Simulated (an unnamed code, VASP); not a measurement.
One calculation of Sr, two programs

The input INCAR:

```
SYSTEM = Sr
PREC     = Accurate       ! precision mode
ENCUT    = 500            ! plane-wave cutoff, eV
EDIFF    = 1E-6           ! SCF threshold, eV
ISMEAR   = -1             ! smearing method
SIGMA    = 0.3            ! smearing width, eV
LREAL    = .FALSE.        ! projectors in reciprocal space
LASPH    = .TRUE.         ! aspherical terms in the spheres
NELM     = 120            ! most SCF steps
ALGO     = Normal         ! electronic algorithm
ISIF     = 2              ! what is computed and relaxed
LWAVE    = .FALSE.        ! write WAVECAR
LCHARG   = .FALSE.        ! write CHGCAR
NBANDS   = 11             ! bands
GGA_COMPAT= .FALSE.
```

KPOINTS

```
Automatic mesh
0
G
  9 9 9
  0 0 0
```

Contents of POSCAR:

```
Sr
1.0
    0.0000000000      2.9028949114      2.9028949114
    2.9028949114      0.0000000000      2.9028949114
    2.9028949114      2.9028949114      0.0000000000
Sr
1
Direct
    0.0000000000      0.0000000000      0.0000000000
```

Input for the unnamed code:

```yaml
crystal:
  lattice:
    - [0.0, 2.9028949114, 2.9028949114]
    - [2.9028949114, 0.0, 2.9028949114]
    - [2.9028949114, 2.9028949114, 0.0]
  atoms:
    - { symbol: Sr, position: [0.0, 0.0, 0.0] }
hamiltonian:
  xc: lda
  pseudopotentials:
    kind: paw
    paw:
      Sr: "pseudopotentials/Sr.paw"
basis:
  ecutwfc: 420
  fft_grid_basis: typed
kpoints:
  mp_grid: { grid: [9, 9, 9], shift: [0, 0, 0] }
magnetization:
  spin_polarized: false
scf:
  occupations: { method: fermi_dirac, width: 0.3 }
  lower_state_search: "off"
output:
  stress: true
```

Alike in both runs: task single point; functional LDA; k mesh 9 × 9 × 9; occupations fermi-dirac, width 0.3 eV; no spin polarisation.

```csv
,VASP,unnamed code
version,VASP 6.6.1,unnamed code
potentials or method,"VASP PAW LDA potentials, release 64 (Sr_sv), cutoff 500 eV","plane waves (420 eV) with PAW, scalar-relativistic"
valence electrons in the cell,10,10
```

|  | VASP | unnamed code | unnamed code less VASP |
| --- | --- | --- | --- |
| pressure (GPa) | 0.1 | 0.2 | 0.00 |

LDA's correlation is that of Perdew and Zunger in VASP and of Perdew and Wang (1992) in the unnamed code.

Time and hardware:

|  | unnamed code | VASP |
| --- | --- | --- |
| wall time | 0.66 s | not given |
| run on | 2 threads | 1 core |
| processor | Arm Neoverse V1 | AMD EPYC 7R13 (Zen 3) |
| launch command | `dft run input.yaml --threads 2 --pin off --max-ram 5120MiB --backend cpu --events-out ev --progress --plain --runs-dir out` | `mpirun -np 1 vasp_std > vasp.out` |

Each time is that of a single run on a host shared with other jobs, which can slow it. A run may also have computed things that aren't shown. The unnamed code was a development build.
